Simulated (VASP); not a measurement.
Input of a VASP 6.6.1 run:

File INCAR:

```
SYSTEM = Si16N
ALGO     = Normal         ! electronic algorithm
EDIFF    = 1E-7           ! SCF threshold, eV
ENCUT    = 520            ! plane-wave cutoff, eV
GGA      = PE             ! functional
ISIF     = 2              ! what is computed and relaxed
ISMEAR   = 0              ! smearing method
ISPIN    = 2              ! spin polarisation
LASPH    = .True.         ! aspherical terms in the spheres
LCHARG   = .True.         ! write CHGCAR
LELF     = .True.         ! ELF
LORBIT   = 11             ! projections on sites
LREAL    = Auto         
LVHAR    = .True.       
LWAVE    = .False.        ! write WAVECAR
MAGMOM   = 0 0 0 0 0 0 0 0 0 0 0 0 0 0 0 0 1 ! initial moments
NBANDS   = 52             ! bands
NELM     = 150            ! most SCF steps
PREC     = Accurate       ! precision mode
SIGMA    = 0.02           ! smearing width, eV
```

File KPOINTS:

```
k-points
0
Gamma
  2 2 2
  0 0 0
```

The input POSCAR:

```
Si16N
1.0
    0.0000000000      5.4300000000      5.4300000000
    5.4300000000      0.0000000000      5.4300000000
    5.4300000000      5.4300000000      0.0000000000
Si N
16 1
Direct
   -0.0262947567     -0.0261032887      0.0542878625
    0.1215096234      0.1217090412      0.1331699426
    0.0080735128      0.0083183905      0.5083547400
    0.1343920007      0.1345762614      0.6349885281
    0.0118289353      0.4943675929     -0.0055445746
    0.1592298781      0.6059374493      0.1060757925
   -0.0262185365      0.5541018541      0.4741566270
    0.1214761984      0.6331854474      0.6218078359
    0.4941948188      0.0119153295     -0.0055026645
    0.6057732859      0.1593601091      0.1060630727
    0.5539189360     -0.0260787382      0.4741123558
    0.6329271621      0.1216822460      0.6218167545
    0.5148794007      0.5150090436      0.0149834355
    0.6395972878      0.6397009681      0.1397590210
    0.4940854694      0.4942980745      0.5119553580
    0.6057221214      0.6058642210      0.6593789656
    0.8262203621      0.8262459982      0.3268284475
```

Potentials or basis: VASP PAW PBE potentials, release 64 (Si, N).

The run is started by

```console
$ cat potpaw_PBE.64/Si/POTCAR potpaw_PBE.64/N/POTCAR > POTCAR
$ mpirun -np 1 vasp_std > vasp.out
```

(1) Estimate the pressure.

(2) Estimate the largest force.

(3) Predict the net moment.

Results:

(1) 3.4 GPa.

(2) 0.035 eV/Å.

(3) 0.25 μB per cell.

Caveat: the k points lie up to 0.50 Å⁻¹ apart.

Run time: the PBE single point behind this (17 atoms in its input) took 8.5 min of wall time on one MPI rank of Intel Xeon Platinum 8488C (Sapphire Rapids). The host was shared, so the time is rough.
